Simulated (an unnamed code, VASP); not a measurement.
# One calculation of B4Ru, two programs

File INCAR:

```
SYSTEM = B4Ru
PREC = Accurate
ENCUT = 600
EDIFF = 1E-6
ISMEAR = 0
SIGMA = 0.1
LREAL = .False.
LASPH = .True.
NELM = 80
ALGO = Normal
ISIF = 3
LWAVE = .False.
LCHARG = .False.
GGA = PE
IBRION = 2
NSW = 90
EDIFFG = -0.04
```

The input KPOINTS:

```
Automatic mesh
0
Gamma
  6 6 4
  0 0 0
```

Contents of POSCAR:

```
B4Ru
1.0
    3.1329089100      0.0000000000      0.0000000000
    0.0000000000      3.1329089100      0.0000000000
    0.0000000000      0.0000000000      5.0554684800
B Ru
4 1
Direct
    0.5000000000      0.5000000000      0.2586605000
    0.5000000000      0.5000000000      0.7413395000
    0.0000000000      0.0000000000      0.0000000000
    0.5000000000      0.5000000000      0.5000000000
    0.5000000000      0.5000000000      0.0000000000
```

Input for the unnamed code:

```yaml
crystal:
  lattice:
    - [3.13290891, 0.0, 0.0]
    - [0.0, 3.13290891, 0.0]
    - [0.0, 0.0, 5.05546848]
  atoms:
    - { symbol: B, position: [0.5, 0.5, 0.2586605] }
    - { symbol: B, position: [0.5, 0.5, 0.7413395] }
    - { symbol: B, position: [0.0, 0.0, 0.0] }
    - { symbol: B, position: [0.5, 0.5, 0.5] }
    - { symbol: Ru, position: [0.5, 0.5, 0.0] }
basis:
  ecutwfc: 420
kpoints:
  mp_grid: { grid: [6, 6, 4] }
hamiltonian:
  xc: pbe
scf:
  occupations: { method: gaussian, width: 0.1 }
  lower_state_search: "off"
output:
  forces: true
  stress: true
  eigenvalues: true
relax:
  adjacent_minimum: "off"
  f_tol: 0.04
  max_steps: 70
  cell: { stress_tol: 0.4 }
```

Alike in both runs: task relaxation of cell and atoms; functional PBE; k mesh 6 × 6 × 4; occupations gaussian, width 0.1 eV; no spin polarisation.

|  | VASP | unnamed code |
| --- | --- | --- |
| version | VASP 6.6.1 | unnamed code |
| potentials or method | VASP PAW PBE potentials, release 64 (B, Ru_pv), cutoff 600 eV | scalar-relativistic, plane waves, PAW |
| valence electrons in the cell | 26 | 28 |

The unnamed code gave:

```
gap on the k mesh at the Fermi level, each at its own relaxed structure (eV) : none
relaxed volume (Å³/atom)                                                     : 12.74
relaxed cell length with the largest relative difference (Å)                 : 7.356
```

Problem. Which values does VASP return?

Solution. gap on the k mesh at the Fermi level, each at its own relaxed structure (eV): none; relaxed volume (Å³/atom): 12.72; relaxed cell length with the largest relative difference (Å): 7.345.

A gap of «none» marks a metal or a gap that the smearing closes. VASP's potentials hold 26 valence electrons a cell and the unnamed code's 28, so a difference there can come from the potentials and not from the codes.

Noted on VASP's run: the volume moved by over 15 %.

Time and hardware:

|  | unnamed code | VASP |
| --- | --- | --- |
| wall time | 88 s | not given |
| run on | 1 thread | 1 core |
| processor | Intel Xeon at 2.5 GHz (Skylake/Cascade Lake) | Intel Xeon 6975P-C (Granite Rapids) |
| launch command | `dft run input.yaml --threads 1 --pin off --max-ram 2560MiB --backend cpu --events-out ev --progress --plain --runs-dir out` | `mpirun -np 1 vasp_std > vasp.out` |

Each time is that of a single run on a shared host, so it is rough. The unnamed code's time covers its whole relaxation, of 17 steps. The unnamed code was a development build.
